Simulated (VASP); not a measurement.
# GaN (Cc) in VASP: notebook

Runs on GaN. Level: PBE. Tasks: single point.

Everything below comes from runs of VASP 6.6.1. Logs are shortened: lines on timing, memory, paths and dates and some standing lists are left out, and cuts for length are marked.

## (1) The cell of the first run

It takes space group Cc (No. 9, monoclinic). Conventional cell: a = 3.218 Å, b = 5.574 Å, c = 5.243 Å, α = 90.00°, β = 90.00°, γ = 90.00°. Ga (site symmetry 1) has 4 N at 1.73 to 2.22 Å within 2.3 Å. N (site symmetry 1) has 4 Ga at 1.73 to 2.22 Å within 2.3 Å.

## (2) Single point, PBE (all Ga atoms moved -0.300 Å, as atom 1 along Cartesian [1 0 0])

The input, INCAR:

```
PREC = Accurate ; ENCUT = 520
EDIFF = 1E-6 ; ISMEAR = 0
SIGMA = 0.05 ; LREAL = F
LASPH = T ; NELM = 60
ALGO = Normal ; ISIF = 2
LWAVE = F ; LCHARG = F
GGA = PE ; NBANDS = 26
```

The input, KPOINTS:

```
regular mesh
0
Gamma
  12 12 6
```

The input, POSCAR:

```
GaN
1.0
    3.2184289164      0.0000000000      0.0000000000
   -1.6092144582      2.7872412019      0.0000000000
    0.0000000000      0.0000000000      5.2430304702
Ga N
2 2
Direct
    0.2401201514      0.6666666667      0.9991316875
    0.5734534848      0.3333333333      0.4991316875
    0.3333333333      0.6666666667      0.3758683125
    0.6666666667      0.3333333333      0.8758683125
```

Potentials or basis: VASP PAW PBE potentials, release 64 (Ga_d, N).

Run with:

```console
$ cat potpaw_PBE.64/Ga_d/POTCAR potpaw_PBE.64/N/POTCAR > POTCAR
$ mpirun -np 1 vasp_std > vasp.out
```

OUTCAR:

```text
PREC = Accurate
   ENCUT = 520
   EDIFF = 1E-6
   ISMEAR = 0
   LREAL = F
   LASPH = T
   NELM = 60
   ISIF = 2
   GGA = PE

 ion  position               nearest neighbor table
   1  0.240  0.667  0.999-   4 1.73   4 1.99   3 2.00   4 2.22
   2  0.573  0.333  0.499-   3 1.73   3 1.99   4 2.00   3 2.22
   3  0.333  0.667  0.376-   2 1.73   2 1.99   1 2.00   2 2.22
   4  0.667  0.333  0.876-   1 1.73   1 1.99   2 2.00   1 2.22

  LATTYP: Found a hexagonal cell.
 ALAT       =     3.2184289164
 C/A-ratio  =     1.6290651763

  Lattice vectors:

 A1 = (   3.2184289164,   0.0000000000,   0.0000000000)
 A2 = (  -1.6092144582,   2.7872412019,   0.0000000000)
 A3 = (   0.0000000000,   0.0000000000,   5.2430304702)

Analysis of symmetry for initial positions (statically):
=====================================================================
 Subroutine PRICEL returns:
 Original cell was already a primitive cell.

 Routine SETGRP: Setting up the symmetry group for a
 hexagonal supercell.

 Subroutine GETGRP returns: Found  2 space group operations
 (whereof  1 operations were pure point group operations)
 out of a pool of 24 trial point group operations.

The static configuration has the point symmetry C_1 .
 The point group associated with its full space group is C_1h.

Analysis of symmetry for dynamics (positions and initial velocities):
=====================================================================
 Subroutine PRICEL returns:
 Original cell was already a primitive cell.

 Routine SETGRP: Setting up the symmetry group for a
 hexagonal supercell.

 Subroutine GETGRP returns: Found  2 space group operations
 (whereof  1 operations were pure point group operations)
 out of a pool of 24 trial point group operations.

The dynamic configuration has the point symmetry C_1 .
 The point group associated with its full space group is C_1h.

 Subroutine INISYM returns: Found  2 space group operations
 (whereof  1 operations are pure point group operations),
 and found     1 'primitive' translations

----------------------------------------------------------------------------------------

                                     Primitive cell

  volume of cell :      47.0328

  direct lattice vectors                    reciprocal lattice vectors
     3.218428916  0.000000000  0.000000000     0.310710606  0.179388852  0.000000000
    -1.609214458  2.787241202  0.000000000     0.000000000  0.358777704  0.000000000
     0.000000000  0.000000000  5.243030470     0.000000000  0.000000000  0.190729389
[... 88 lines left out ...]
   EDIFF  = 0.1E-05   stopping-criterion for ELM
   LREAL  =      F    real-space projection
   EDIFFG = 0.1E-04   stopping-criterion for IOM
   NSW    =      0    number of steps for IOM
   IBRION =     -1    ionic relax: 0-MD 1-quasi-New 2-CG
   NFREE  =      0    steps in history (QN), initial steepest desc. (CG)
   ISIF   =      2    stress and relaxation
   ISYM   =      2    0-nonsym 1-usesym 2-fastsym
   POTIM  = 0.5000    time-step for ionic-motion
   TEBEG  =    0.0;   TEEND  =   0.0 temperature during run
   PSTRESS=    0.0 pullay stress
   NELECT =      36.0000    total number of electrons
   NUPDOWN=      -1.0000    fix difference up-down
   EMIN   =  10.00;   EMAX   =-10.00  energy-range for DOS
   EFERMI =   0.00;   METHOD = LEGACY
   ISMEAR =     0;   SIGMA  =   0.05  broadening in eV -4-tet -1-fermi 0-gaus
   EFERMI_NEDOS =   21; number of points for ismear=-14 and -15
   IALGO  =     38    algorithm
   IMIX   =      4    mixing-type and parameters
     AMIX     =   0.40;   BMIX     =  1.00
     AMIX_MAG =   1.60;   BMIX_MAG =  1.00
  volume/ion in A,a.u.               =      11.76        79.35
  Fermi-wavevector in a.u.,A,eV,Ry     =   1.497529  2.829920 30.512351  2.242595
  Thomas-Fermi vector in A             =   2.609406
   LORBIT       =      0    0 simple, 1 ext, 2 COOP (PROOUT), +10 PAW based schemes
   GGA     = PE    functional components
   LHFCALC =     F    Hartree Fock is set to
   AEXX    =    0.0000 exact exchange contribution
   IVDW    =     0    specifies the selected vdW correction
   LEPSILON=     F    determine dielectric tensor
   LRPA    =     F    only Hartree local field effects (RPA)
 non-spin polarized calculation
 Gauss-broadening in eV      SIGMA  =   0.05
  energy-cutoff  :      520.00
  volume of cell :       47.03
 maximum number of plane-waves:      1290
   NGX = 11   NGY = 11   NGZ = 19

 number of electron      36.0000002 magnetization

 Free energy of the ion-electron system (eV)
  ---------------------------------------------------
  ext. energy  EPLUGINS =         0.00000000
  ---------------------------------------------------
  free energy    TOTEN  =       -23.20777243 eV

  energy without entropy =      -23.20777243  energy(sigma->0) =      -23.20777243

 E-fermi :   5.6043     XC(G=0): -11.5133

 val. band max:        5.3125417558   @ k =   0.0000   0.0000   0.0000
 cond. band min:       6.7278177936   @ k =   0.0000   0.0000   0.0000
 fundamental gap:      1.4152760378
 Fermi energy:         5.6043230711

 k-point     1 :       0.0000    0.0000    0.0000
  band No.  band energies     occupation
      1     -11.0531      2.00000
      2     -10.2177      2.00000
      3      -8.5795      2.00000
      4      -8.5532      2.00000
      5      -8.4971      2.00000
      6      -8.4870      2.00000
[... 685 lines left out ...]
     25      16.3775      0.00000
     26      18.2133      0.00000

 [... further k-points ...]

------------------------ aborting loop because EDIFF is reached ----------------------------------------

  FORCE on cell =-STRESS in cart. coord.  units (eV):
  Direction    XX          YY          ZZ          XY          YZ          ZX
  --------------------------------------------------------------------------------------
  -------------------------------------------------------------------------------------
  Total        4.8779430      2.1846084      0.6271927      0.0000000      0.0000000      3.4018421
  in kB      166.1676368     74.4189137     21.3653849      0.0000000      0.0000000    115.8841075
  external PRESSURE =      87.3173118 kB  Pullay stress =       0.0000000 kB

 VOLUME and BASIS-vectors are now :
 -----------------------------------------------------------------------------
  energy-cutoff  :      520.00
  volume of cell :       47.03
      direct lattice vectors                 reciprocal lattice vectors
     3.218428916  0.000000000  0.000000000     0.310710606  0.179388852  0.000000000
    -1.609214458  2.787241202  0.000000000     0.000000000  0.358777704  0.000000000
     0.000000000  0.000000000  5.243030470     0.000000000  0.000000000  0.190729389

 POSITION                                       TOTAL-FORCE (eV/Angst)
 -----------------------------------------------------------------------------------
     -0.30000      1.85816      5.23848         3.974700      1.857523      1.319050
      1.30921      0.92908      2.61696         3.974700     -1.857523      1.319050
     -0.00000      1.85816      1.97069        -3.974700      1.955521     -1.319050
      1.60921      0.92908      4.59220        -3.974700     -1.955521     -1.319050
 -----------------------------------------------------------------------------------
    total drift:                               -0.000547      0.000002     -0.001026

  FREE ENERGIE OF THE ION-ELECTRON SYSTEM (eV)
  ---------------------------------------------------
  free  energy   TOTEN  =       -23.2077724346 eV

  energy  without entropy=      -23.2077724346  energy(sigma->0) =      -23.20777243
```

OSZICAR:

```text
N       E                     dE             d eps       ncg     rms          rms(c)
DAV:   1     0.283612304374E+03    0.28361E+03   -0.17722E+04 13622   0.256E+03
DAV:   2     0.982615496923E+01   -0.27379E+03   -0.25761E+03 13656   0.489E+02
DAV:   3    -0.263137330799E+02   -0.36140E+02   -0.35609E+02 15188   0.145E+02
DAV:   4    -0.275411824152E+02   -0.12274E+01   -0.12225E+01 14736   0.288E+01
DAV:   5    -0.275684744741E+02   -0.27292E-01   -0.27265E-01 15556   0.414E+00    0.114E+01
DAV:   6    -0.231266166518E+02    0.44419E+01   -0.11544E+01 20930   0.536E+01    0.324E+00
DAV:   7    -0.232334344157E+02   -0.10682E+00   -0.16002E+00 13402   0.978E+00    0.278E+00
DAV:   8    -0.232251002042E+02    0.83342E-02   -0.19719E-01 20984   0.576E+00    0.911E-01
DAV:   9    -0.232069583104E+02    0.18142E-01   -0.63042E-02 20800   0.410E+00    0.365E-01
DAV:  10    -0.232078346432E+02   -0.87633E-03   -0.58698E-03 13292   0.605E-01    0.102E-01
DAV:  11    -0.232077698155E+02    0.64828E-04   -0.68792E-04 17978   0.508E-01    0.524E-02
DAV:  12    -0.232077731528E+02   -0.33372E-05   -0.82597E-05 13244   0.680E-02    0.409E-02
DAV:  13    -0.232077728981E+02    0.25475E-06   -0.35767E-05 18598   0.503E-02    0.867E-03
DAV:  14    -0.232077724346E+02    0.46344E-06   -0.48142E-06 13562   0.176E-02
   1 F= -.23207772E+02 E0= -.23207772E+02  d E =-.529890E-19
```

It took 3.8 min on 1 thread of AMD EPYC 9R45 (Zen 5), shared host; peak memory 0.31 GiB.

What came out:

```yaml
Free_energy: -23.2078 eV
Pressure: 8.7 GPa
Largest_force: 4.622 eV/Å
Band_gap_on_the_k_mesh: 1.42 eV, direct
```

Forces on the atoms (eV/Å):
```
Ga   3.975  1.858  1.319
Ga   3.975 -1.858  1.319
N   -3.975  1.956 -1.319
N   -3.975 -1.956 -1.319
```

Caveat: the cell differs from its parent crystal (all Ga atoms moved -0.300 Å, as atom 1 along Cartesian [1 0 0]); forces of over 1 eV/Å act on the atoms, so gaps and moduli don't describe the material at rest.

## (3) Single point, PBE (all Ga atoms moved +0.225 Å, as atom 1 along Cartesian [1 0 0])

The input, INCAR:

```
PREC = Accurate ; ENCUT = 520
EDIFF = 1E-7 ; ISMEAR = 0
SIGMA = 0.05 ; LREAL = False
LASPH = True ; NELM = 60
ALGO = Normal ; ISIF = 2
LWAVE = False ; LCHARG = False
GGA = PE ; NBANDS = 26
```

KPOINTS is that of step 2.

POSCAR: that of step 2 with these lines changed.

```diff
@@ -8,4 +8,4 @@
 Direct
-    0.2401201514      0.6666666667      0.9991316875
-    0.5734534848      0.3333333333      0.4991316875
+    0.4032432198      0.6666666667      0.9991316875
+    0.7365765531      0.3333333333      0.4991316875
     0.3333333333      0.6666666667      0.3758683125
```

Potentials or basis: VASP PAW PBE potentials, release 64 (Ga_d, N).

Run with:

```console
$ cat potpaw_PBE.64/Ga_d/POTCAR potpaw_PBE.64/N/POTCAR > POTCAR
$ mpirun -np 1 vasp_std > vasp.out
```

Wall time 4.5 min (1 thread of AMD EPYC 9R45 (Zen 5), shared host); peak memory 0.31 GiB.

The run converged. Its results:

| Property | Result |
| --- | --- |
| Free energy | -23.7157 eV |
| Pressure | 4.8 GPa |
| Largest force | 3.106 eV/Å |
| Band gap on the k mesh | 1.47 eV, direct |

Forces on the atoms (eV/Å):
```
Ga  -2.823  1.016  0.723
Ga  -2.823 -1.016  0.723
N    2.823  1.074 -0.723
N    2.823 -1.074 -0.723
```

Stress tensor (GPa, compression positive):
```
 9.50  0.00 -7.99
 0.00  3.88  0.00
-7.99  0.00  1.04
```

Levels at points of the mesh, in eV from the valence-band top:
```
           k point  band 14  band 15  band 16  band 17  band 18  band 19  band 20  band 21  band 22  band 23
(0.00, 0.00, 0.00)    -1.50    -1.40    -0.37    -0.11     0.00     1.47     3.76     8.64     9.32     9.36
(0.50, 0.00, 0.00)    -5.33    -4.24    -2.87    -2.42    -1.15     4.47     5.25     5.62     7.97     9.78
(0.00, 0.50, 0.00)    -5.44    -4.38    -2.56    -2.52    -0.96     4.39     4.91     5.57     7.99     9.87
(0.00, 0.00, 0.50)    -4.07    -1.26    -1.26    -0.28    -0.28     3.82     3.82     7.88     7.88     9.31
(0.50, 0.00, 0.50)    -6.22    -2.48    -2.27    -1.86    -1.74     3.73     4.28     6.85     7.59     9.23
(0.00, 0.50, 0.50)    -6.72    -2.55    -2.55    -1.54    -1.54     3.94     3.94     7.05     7.05     9.45
```

Caveat: the cell differs from its parent crystal (all Ga atoms moved +0.225 Å, as atom 1 along Cartesian [1 0 0]); forces of over 1 eV/Å act on the atoms, so gaps and moduli don't describe the material at rest.
